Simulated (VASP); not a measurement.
Set up this calculation in VASP 6.6.1, as the native input.

```
Task                   : single point
Functional             : PBE
Potentials or basis    : VASP PAW PBE potentials, release 64 (Ba_sv, Ti_sv, O_h)
Cutoff                 : 1340 eV
k mesh                 : 7 × 7 × 7
Occupations            : fermi-dirac, width 0.05 eV
Spin                   : no spin polarisation
Dipole correction      : no
Further INCAR settings : ALGO = Normal; EDIFF = 1e-06; NBANDS = 28
```

The structure of BaTiO3 lies in POSCAR:

```
BaTiO3
1.0
    3.9662786895      0.0000000000      0.0000000000
    0.0000000000      3.9662786895      0.0000000000
    0.0000000000      0.0000000000      4.0533930492
Ba Ti O
1 1 3
Direct
    0.0000000000      0.0000000000     -0.0015078603
    0.5000000000      0.5000000000      0.4827114352
    0.0000000000      0.5000000000      0.5170832196
    0.5000000000      0.0000000000      0.5170832196
    0.5000000000      0.5000000000      0.0276299859
```

These files were run (other wordings do the same):

INCAR

```
SYSTEM = BaTiO3
  ALGO = Normal
  EDIFF = 1E-6
  ENCUT = 1340
  GGA = PE
  GGA_COMPAT = .FALSE.
  ISIF = 2
  ISMEAR = -1
  LASPH = .TRUE.
  LCHARG = .FALSE.
  LREAL = .FALSE.
  LWAVE = .FALSE.
  NBANDS = 28
  NELM = 120
  PREC = Accurate
  SIGMA = 0.05
```

KPOINTS

```
k-points
0
G
  7 7 7
  0 0 0
```

Potentials or basis: VASP PAW PBE potentials, release 64 (Ba_sv, Ti_sv, O_h).

Launch:

```console
$ cat potpaw_PBE.64/Ba_sv/POTCAR potpaw_PBE.64/Ti_sv/POTCAR potpaw_PBE.64/O_h/POTCAR > POTCAR
$ mpirun -np 1 vasp_std > vasp.out
```

It gave:

The pressure is 6.7 GPa. The largest force is 0.035 eV/Å. The band gap on the k mesh is 1.93 eV (least direct gap 2.22 eV).

Caveat: the cell stands under pressure; spin-orbit coupling is left out, which moves the levels of the heavy elements.

It took 2.3 min on 1 thread of AMD EPYC 9R45 96-Core Processor (Zen 5) (shared host), peak memory 0.5 GiB.
